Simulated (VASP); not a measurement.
Write the native input for VASP 6.6.1 that does the following.

| Quantity | Value |
| --- | --- |
| Task | single point |
| Functional | LDA |
| Potentials or basis | VASP PAW LDA potentials, release 64 (Sr_sv) |
| Cutoff | 520 eV |
| k mesh | 10 × 10 × 10 |
| Occupations | fermi-dirac, width 0.08 eV |
| Spin | no spin polarisation |
| Dipole correction | no |
| Further INCAR settings | ALGO = Normal; EDIFF = 1e-06; NBANDS = 11 |

The structure of Sr lies in POSCAR:

```
Sr
1.0
    0.0000000000      3.1031970000      3.0423500000
    3.1031970000      0.0000000000      3.0423500000
    3.1031970000      3.1031970000      0.0000000000
Sr
1
Direct
    0.0000000000      0.0000000000      0.0000000000
```

This cell differs from its parent crystal: equal xx and yy strain of +2 %.

These files were run (other wordings do the same):

INCAR

```
SYSTEM = Sr
  PREC = Accurate
  ENCUT = 520
  EDIFF = 1E-6
  ISMEAR = -1
  SIGMA = 0.08
  LREAL = .False.
  LASPH = .True.
  NELM = 60
  ALGO = Normal
  ISIF = 2
  LWAVE = .False.
  LCHARG = .False.
  NBANDS = 11
```

KPOINTS

```
Automatic mesh
0
Gamma
  10 10 10
  0 0 0
```

Potentials or basis: VASP PAW LDA potentials, release 64 (Sr_sv).

Command:

```console
$ cat potpaw_LDA.64/Sr_sv/POTCAR > POTCAR
$ mpirun -np 1 vasp_std > vasp.out
```

Results of the run:

```yaml
Pressure: -1.9 GPa
Band_gap_on_the_k_mesh: zero (bands 5 and 6 overlap by 0.05 eV)
```

Caveat: the cell differs from its parent crystal (equal xx and yy strain of +2 %).

It took 30 s on 1 thread of Intel Xeon 8481C, on a shared host, peak memory 0.2 GiB.
